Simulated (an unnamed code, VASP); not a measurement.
**Hf2ZrS6 in VASP and in the unnamed code**

```
CELL_PARAMETERS angstrom
6.22981 0.00000 0.00000
-3.11490 5.39517 0.00000
0.00000 0.00000 5.88626
ATOMIC_POSITIONS crystal
Zr 0.00000 0.00000 0.00000
Hf 0.33333 0.66667 0.00000
Hf 0.66667 0.33333 0.00000
S 0.66667 0.00000 0.76209
S 0.33333 0.33333 0.76209
S 0.00000 0.66667 0.76209
S 0.33333 0.00000 0.23791
S 0.00000 0.33333 0.23791
S 0.66667 0.66667 0.23791
```

Alike in both runs: task single point; functional PBE; k mesh 3 × 3 × 4; occupations gaussian, width 0.1 eV; no spin polarisation.

|  | VASP | unnamed code |
| --- | --- | --- |
| version | VASP 6.6.1 | unnamed code |
| potentials or method | VASP PAW PBE potentials, release 64 (Zr_sv, Hf_pv, S) | scalar-relativistic, plane waves, PAW |
| plane-wave cutoff (eV) | 520 | 420 |
| valence electrons in the cell | 68 | 100 |

```csv
,VASP,unnamed code,unnamed code less VASP
gap on the k mesh at the Fermi level (eV),1.29,1.27,-0.018
least direct gap on the mesh (eV),1.81,1.80,-0.006
pressure (GPa),6.9,7.3,+0.39
"traceless stress, the component that is largest in VASP (GPa)",0.35,0.29,-0.059
rms of the force components (eV/Å),0.413,0.428,+0.0154
```

Atom by atom the forces differ by 0.026 eV/Å (rms over components). The functional is the same, so the differences come from potentials, cutoffs and numerics. VASP's potentials hold 68 valence electrons a cell and the unnamed code's 100, so a difference there can come from the potentials and not from the codes.

Neither program's run includes spin-orbit coupling.

Cost of the runs:

|  | VASP | unnamed code |
| --- | --- | --- |
| wall time | not given | 6.6 s |
| run on | 1 core | 1 thread |
| processor | Intel Xeon 6975P-C (Granite Rapids) | Arm Neoverse V2 |
| launch command | `mpirun -np 1 vasp_std > vasp.out` | `dft run input.yaml --threads 1 --pin off --max-ram 2560MiB --backend cpu --events-out ev --progress --plain --runs-dir out` |

Each time is that of a single run on a host shared with other jobs, which can slow it. A time includes anything else that the run computed. The unnamed code was a development build. These times show the scale of the cost.
